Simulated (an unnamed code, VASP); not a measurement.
SiGe2S in VASP and in the unnamed code

The input INCAR:

```
SYSTEM = SiGe2S
PREC = Accurate
ENCUT = 520
EDIFF = 1E-6
ISMEAR = 0
SIGMA = 0.1
LREAL = .False.
LASPH = .True.
NELM = 100
ALGO = Normal
ISIF = 2
LWAVE = .False.
LCHARG = .False.
GGA = PE
NBANDS = 48
```

KPOINTS

```
Automatic mesh
0
Gamma
  6 4 4
  0 0 0
```

Contents of POSCAR:

```
SiGe2S
1.0
    3.6002461096      0.0000000000      0.0000000000
    0.0796375749      6.3035569083      0.0000000000
    0.3502367981      0.0210162472      6.5887697447
Si Ge S
2 4 2
Direct
    0.9260837304      0.9328905841      0.5025158732
    0.0430540306      0.4365747203      0.4987941019
    0.5283616672      0.1988282365      0.2798639123
    0.4853281930      0.7090569885      0.2678300473
    0.4936471858      0.2054605258      0.7398673213
    0.4541192061      0.6921375613      0.7102649386
    0.7967260774      0.4064745315      0.0024935545
    0.2726799096      0.9185768522      0.9983702509
```

Input for the unnamed code:

```yaml
crystal:
  lattice:
    - [3.6002461096, 0.0, 0.0]
    - [0.0796375749, 6.3035569083, 0.0]
    - [0.3502367981, 0.0210162472, 6.5887697447]
  atoms:
    - { symbol: Si, position: [0.9260837304, 0.9328905841, 0.5025158732] }
    - { symbol: Si, position: [0.0430540306, 0.4365747203, 0.4987941019] }
    - { symbol: Ge, position: [0.5283616672, 0.1988282365, 0.2798639123] }
    - { symbol: Ge, position: [0.485328193, 0.7090569885, 0.2678300473] }
    - { symbol: Ge, position: [0.4936471858, 0.2054605258, 0.7398673213] }
    - { symbol: Ge, position: [0.4541192061, 0.6921375613, 0.7102649386] }
    - { symbol: S, position: [0.7967260774, 0.4064745315, 0.0024935545] }
    - { symbol: S, position: [0.2726799096, 0.9185768522, 0.9983702509] }
basis:
  ecutwfc: 420
kpoints:
  mp_grid: { grid: [6, 4, 4] }
hamiltonian:
  xc: pbe
scf:
  occupations: { method: gaussian, width: 0.1 }
  lower_state_search: "off"
output:
  forces: true
  stress: true
  eigenvalues: true
```

Change from the starting cell: the structure that the rattled cell fell into.

Alike in both runs: task single point; functional PBE; k mesh 6 × 4 × 4; occupations gaussian, width 0.1 eV; no spin polarisation.

```csv
,VASP,unnamed code
version,VASP 6.6.1,unnamed code
potentials or method,"VASP PAW PBE potentials, release 64 (Si, Ge_d, S), cutoff 520 eV","scalar-relativistic, plane waves, PAW"
valence electrons in the cell,76,76
```

```csv
,VASP,unnamed code,unnamed code less VASP
gap on the k mesh at the Fermi level (eV),none,none,-
pressure (GPa),0.9,0.9,+0.02
"traceless stress, the component that is largest in VASP (GPa)",-0.75,-0.75,-0.003
rms of the force components (eV/Å),0.165,0.165,+0.0003
```

Atom by atom the forces differ by 0.003 eV/Å (rms over components). A gap of «none» marks a metal or a gap that the smearing closes. The functional is the same, so the differences come from potentials, cutoffs and numerics.

Cost of the runs:

- unnamed code: 35 s of wall time on 1 thread of an Arm Neoverse V2, started by `dft run input.yaml --threads 1 --pin off --max-ram 2560MiB --backend cpu --events-out ev --progress --plain --runs-dir out`.

Each time is that of a single run on a host shared with other jobs, which can slow it. A time includes anything else that the run computed. The unnamed code was a development build.
